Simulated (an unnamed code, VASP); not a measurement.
# Two plane-wave programs on Hf3F

```
Hf F
1.0
     0.00000    3.41820    3.41820
     3.41820    0.00000    3.41820
     3.41820    3.41820    0.00000
Hf F
3 1
Direct
  0.25000 0.25000 0.25000
  0.75000 0.75000 0.75000
  0.50000 0.50000 0.50000
  0.00000 0.00000 0.00000
```

Change from the starting cell: species swapped into the Li3Cd type (Fm-3m, No. 225).

Alike in both runs: task relaxation of cell and atoms; functional PBE; k mesh 12 × 12 × 12; occupations gaussian, width 0.1 eV; no spin polarisation.

```csv
,VASP,unnamed code
version,VASP 6.6.1,unnamed code
potentials or method,"VASP PAW PBE potentials, release 64 (Hf_pv, F)","scalar-relativistic, plane waves, PAW"
plane-wave cutoff (eV),600,420
valence electrons in the cell,37,85
```

The unnamed code gave:

- gap on the k mesh at the Fermi level, each at its own relaxed structure (eV): none
- relaxed volume (Å³/atom): 19.97
- relaxed length of the cell vector where the two differ most in proportion (Å): 4.834

**Question.** Which values does VASP return?

**Answer.** gap on the k mesh at the Fermi level, each at its own relaxed structure (eV): none; relaxed volume (Å³/atom): 19.86; relaxed length of the cell vector where the two differ most in proportion (Å): 4.825.

A gap of «none» marks a metal or a gap that the smearing closes. VASP's potentials hold 37 valence electrons a cell and the unnamed code's 85, so a difference there can come from the potentials and not from the codes.

Spin-orbit coupling is off throughout.

Time and hardware:

- unnamed code: 30 s of wall time on 1 thread of an AMD EPYC 7B13 (Zen 3), started by `dft run input.yaml --threads 1 --pin off --max-ram 2560MiB --backend cpu --events-out ev --progress --plain --runs-dir out`.

Each time is that of a single run on a shared host, so it is rough. The unnamed code's time covers its whole relaxation, of 2 steps. The unnamed code was a development build. These times show the scale of the cost.
